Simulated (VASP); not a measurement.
# La2O (Cmmm) in VASP: single point with PBE

Aim: the single point of La2O with PBE.

Everything below comes from runs of VASP 6.6.1. Logs are shortened: lines on timing, memory, paths and dates and some standing lists are left out, and cuts for length are marked.

**1. The cell of the first run**

The structure is orthorhombic, space group Cmmm (No. 65). Conventional cell: a = 5.200 Å, b = 5.391 Å, c = 4.961 Å, α = 90.00°, β = 90.00°, γ = 90.00°. Within 3.4 Å of La (site symmetry mmm) lie 4 O at 2.60 to 2.70 Å. Within 3.3 Å of La (site symmetry mmm) lie 2 O at 2.48 Å. Within 3.3 Å of O (site symmetry mmm) lie 6 La at 2.48 to 2.70 Å.

The cell was generated, and may not be a known phase.

**2. Single point, PBE**

INCAR

```
PREC = Accurate
ENCUT = 600
EDIFF = 1E-6
ISMEAR = 0
SIGMA = 0.1
LREAL = F
LASPH = T
NELM = 200
ALGO = Normal
ISIF = 2
LWAVE = F
LCHARG = F
GGA = PE
NBANDS = 21
GGA_COMPAT = F
LMAXMIX = 6
```

KPOINTS

```
regular mesh
0
Gamma
  4 4 4
```

POSCAR

```
La2O
1.0
    2.6000687097     -2.6953296212      0.0000000000
    2.6000687097      2.6953296212      0.0000000000
    0.0000000000      0.0000000000      4.9607570419
La O
2 1
Direct
    0.5000000000      0.5000000000      0.5000000000
    0.0000000000      0.0000000000      0.0000000000
    0.0000000000      0.0000000000      0.5000000000
```

Potentials or basis: VASP PAW PBE potentials, release 64 (La, O).

The run is started by

```
$ cat potpaw_PBE.64/La/POTCAR potpaw_PBE.64/O/POTCAR > POTCAR
$ mpirun -np 1 vasp_std > vasp.out
```

OUTCAR:

```text
PREC = Accurate
   ENCUT = 600
   EDIFF = 1E-6
   ISMEAR = 0
   LREAL = F
   LASPH = T
   NELM = 200
   ISIF = 2
   GGA = PE

 ion  position               nearest neighbor table
   1  0.500  0.500  0.500-   3 2.60   3 2.60   3 2.70   3 2.70   2 3.59   2 3.59   2 3.59   2 3.59
                             2 3.66   2 3.66   2 3.66   2 3.66
   2  0.000  0.000  0.000-   3 2.48   3 2.48   1 3.59   1 3.59   1 3.59   1 3.59   1 3.66   1 3.66
                             1 3.66   1 3.66
   3  0.000  0.000  0.500-   2 2.48   2 2.48   1 2.60   1 2.60   1 2.70   1 2.70

  LATTYP: Found a base centered orthorhombic cell.
 ALAT       =     5.2001374194
 B/A-ratio  =     1.0366378439
 C/A-ratio  =     0.9539665285

  Lattice vectors:

 A1 = (   2.6000687097,  -2.6953296212,   0.0000000000)
 A2 = (   2.6000687097,   2.6953296212,   0.0000000000)
 A3 = (   0.0000000000,   0.0000000000,   4.9607570419)

Analysis of symmetry for initial positions (statically):
=====================================================================
 Subroutine PRICEL returns:
 Original cell was already a primitive cell.

 Routine SETGRP: Setting up the symmetry group for a
 base centered orthorhombic supercell.

 Subroutine GETGRP returns: Found  8 space group operations
 (whereof  8 operations were pure point group operations)
 out of a pool of  8 trial point group operations.

The static configuration has the point symmetry D_2h.

Analysis of symmetry for dynamics (positions and initial velocities):
=====================================================================
 Subroutine PRICEL returns:
 Original cell was already a primitive cell.

 Routine SETGRP: Setting up the symmetry group for a
 base centered orthorhombic supercell.

 Subroutine GETGRP returns: Found  8 space group operations
 (whereof  8 operations were pure point group operations)
 out of a pool of  8 trial point group operations.

The dynamic configuration has the point symmetry D_2h.

 Subroutine INISYM returns: Found  8 space group operations
 (whereof  8 operations are pure point group operations),
 and found     1 'primitive' translations

----------------------------------------------------------------------------------------

                                     Primitive cell

  volume of cell :      69.5304

[... 81 lines left out ...]
   LNONCOLLINEAR =      F non collinear calculations
   LSORBIT =      F    spin-orbit coupling
   LASPH  =      T    aspherical Exc in radial PAW
   ENCUT  =  600.0 eV  44.10 Ry    6.64 a.u.   7.48  7.48  9.91*2*pi/ulx,y,z
   NELM   =    200;   NELMIN=  2; NELMDL= -5     # of ELM steps
   EDIFF  = 0.1E-05   stopping-criterion for ELM
   LREAL  =      F    real-space projection
   EDIFFG = 0.1E-04   stopping-criterion for IOM
   NSW    =      0    number of steps for IOM
   IBRION =     -1    ionic relax: 0-MD 1-quasi-New 2-CG
   NFREE  =      0    steps in history (QN), initial steepest desc. (CG)
   ISIF   =      2    stress and relaxation
   ISYM   =      2    0-nonsym 1-usesym 2-fastsym
   POTIM  = 0.5000    time-step for ionic-motion
   TEBEG  =    0.0;   TEEND  =   0.0 temperature during run
   PSTRESS=    0.0 pullay stress
   NELECT =      28.0000    total number of electrons
   NUPDOWN=      -1.0000    fix difference up-down
   EMIN   =  10.00;   EMAX   =-10.00  energy-range for DOS
   EFERMI =   0.00;   METHOD = LEGACY
   ISMEAR =     0;   SIGMA  =   0.10  broadening in eV -4-tet -1-fermi 0-gaus
   EFERMI_NEDOS =   21; number of points for ismear=-14 and -15
   IALGO  =     38    algorithm
   IMIX   =      4    mixing-type and parameters
     AMIX     =   0.40;   BMIX     =  1.00
     AMIX_MAG =   1.60;   BMIX_MAG =  1.00
  volume/ion in A,a.u.               =      23.18       156.40
  Fermi-wavevector in a.u.,A,eV,Ry     =   1.208934  2.284554 19.885209  1.461522
  Thomas-Fermi vector in A             =   2.344527
   LORBIT       =      0    0 simple, 1 ext, 2 COOP (PROOUT), +10 PAW based schemes
   GGA     = PE    functional components
   LHFCALC =     F    Hartree Fock is set to
   AEXX    =    0.0000 exact exchange contribution
   IVDW    =     0    specifies the selected vdW correction
   LEPSILON=     F    determine dielectric tensor
   LRPA    =     F    only Hartree local field effects (RPA)
 non-spin polarized calculation
 Gauss-broadening in eV      SIGMA  =   0.10
  energy-cutoff  :      600.00
  volume of cell :       69.53
 maximum number of plane-waves:      2336
 NGX is ok and might be reduce to    30

 number of electron      27.9999995 magnetization

 Free energy of the ion-electron system (eV)
  ---------------------------------------------------
  ext. energy  EPLUGINS =         0.00000000
  ---------------------------------------------------
  free energy    TOTEN  =       -20.27323625 eV

  energy without entropy =      -20.25712292  energy(sigma->0) =      -20.26517958

 E-fermi :   9.4910     XC(G=0): -10.3975

 val. band max:        9.4537983955   @ k =   0.2500   0.2500   0.5000
 cond. band min:       9.4997555107   @ k =   0.5000  -0.0000   0.0000
 fundamental gap:      0.0459571152
 Fermi energy:         9.4910081833

 k-point     1 :       0.0000    0.0000    0.0000
  band No.  band energies     occupation
      1     -23.4783      2.00000
      2     -22.9796      2.00000
      3      -9.4723      2.00000
      4      -7.9553      2.00000
      5      -7.1717      2.00000
      6      -7.0301      2.00000
[... 493 lines left out ...]
     20      11.5078      0.00000
     21      11.6514      0.00000

------------------------ aborting loop because EDIFF is reached ----------------------------------------

  FORCE on cell =-STRESS in cart. coord.  units (eV):
  Direction    XX          YY          ZZ          XY          YZ          ZX
  --------------------------------------------------------------------------------------
  -------------------------------------------------------------------------------------
  Total        0.3118699     -0.2982120      1.3009633      0.0000000      0.0000000      0.0000000
  in kB        7.1863674     -6.8716497     29.9778822      0.0000000      0.0000000      0.0000000
  external PRESSURE =      10.0975333 kB  Pullay stress =       0.0000000 kB

 VOLUME and BASIS-vectors are now :
 -----------------------------------------------------------------------------
  energy-cutoff  :      600.00
  volume of cell :       69.53
      direct lattice vectors                 reciprocal lattice vectors
     2.600068710 -2.695329621  0.000000000     0.192302610 -0.185506068  0.000000000
     2.600068710  2.695329621  0.000000000     0.192302610  0.185506068  0.000000000
     0.000000000  0.000000000  4.960757042     0.000000000  0.000000000  0.201582136

 POSITION                                       TOTAL-FORCE (eV/Angst)
 -----------------------------------------------------------------------------------
      2.60007      0.00000      2.48038         0.000000      0.000000      0.000000
      0.00000      0.00000      0.00000        -0.000000     -0.000000      0.000000
      0.00000      0.00000      2.48038        -0.000000     -0.000000      0.000000
 -----------------------------------------------------------------------------------
    total drift:                               -0.000000     -0.000000     -0.000000

  FREE ENERGIE OF THE ION-ELECTRON SYSTEM (eV)
  ---------------------------------------------------
  free  energy   TOTEN  =       -20.2732362453 eV

  energy  without entropy=      -20.2571229176  energy(sigma->0) =      -20.26517958
```

OSZICAR:

```text
N       E                     dE             d eps       ncg     rms          rms(c)
DAV:   1     0.343636012690E+03    0.34364E+03   -0.11047E+04   882   0.220E+03
DAV:   2     0.479270771708E+02   -0.29571E+03   -0.28763E+03  1322   0.333E+02
DAV:   3    -0.168831802091E+02   -0.64810E+02   -0.60530E+02  1418   0.193E+02
DAV:   4    -0.215054652120E+02   -0.46223E+01   -0.45634E+01  1580   0.438E+01
DAV:   5    -0.219094720930E+02   -0.40401E+00   -0.39100E+00  1540   0.137E+01    0.842E+00
DAV:   6    -0.203484347380E+02    0.15610E+01   -0.16939E+01  1300   0.199E+01    0.486E+00
DAV:   7    -0.202755235538E+02    0.72911E-01   -0.19966E+00  1676   0.126E+01    0.215E+00
DAV:   8    -0.202782353861E+02   -0.27118E-02   -0.26728E-01  1436   0.392E+00    0.717E-01
DAV:   9    -0.202724789429E+02    0.57564E-02   -0.63297E-02  1684   0.201E+00    0.241E-01
DAV:  10    -0.202731697517E+02   -0.69081E-03   -0.45623E-03  1420   0.550E-01    0.133E-01
DAV:  11    -0.202732520600E+02   -0.82308E-04   -0.21725E-03  1692   0.370E-01    0.434E-02
DAV:  12    -0.202732407719E+02    0.11288E-04   -0.54054E-04  1420   0.146E-01    0.165E-02
DAV:  13    -0.202732361210E+02    0.46510E-05   -0.52107E-05  1580   0.570E-02    0.350E-03
DAV:  14    -0.202732367902E+02   -0.66927E-06   -0.11946E-05  1484   0.219E-02    0.567E-03
DAV:  15    -0.202732362453E+02    0.54489E-06   -0.49803E-06  1164   0.146E-02
   1 F= -.20273236E+02 E0= -.20265180E+02  d E =-.161133E-01
```

Wall time 52 s (1 thread of Intel Xeon 8481C, shared host); peak memory 0.21 GiB.

Results:

| Property | Result |
| --- | --- |
| Free energy | -20.2732 eV |
| Pressure | 1.0 GPa |
| Band gap on the k mesh | zero (bands 14 and 15 overlap by 1.94 eV) |

Caveat: the k points lie up to 0.42 Å⁻¹ apart, too coarse for converged energies and pressures of a metal; spin-orbit coupling is left out, which moves the levels of the heavy elements.

The gap in the log of VASP goes by the Fermi energy; the results here count the filled bands.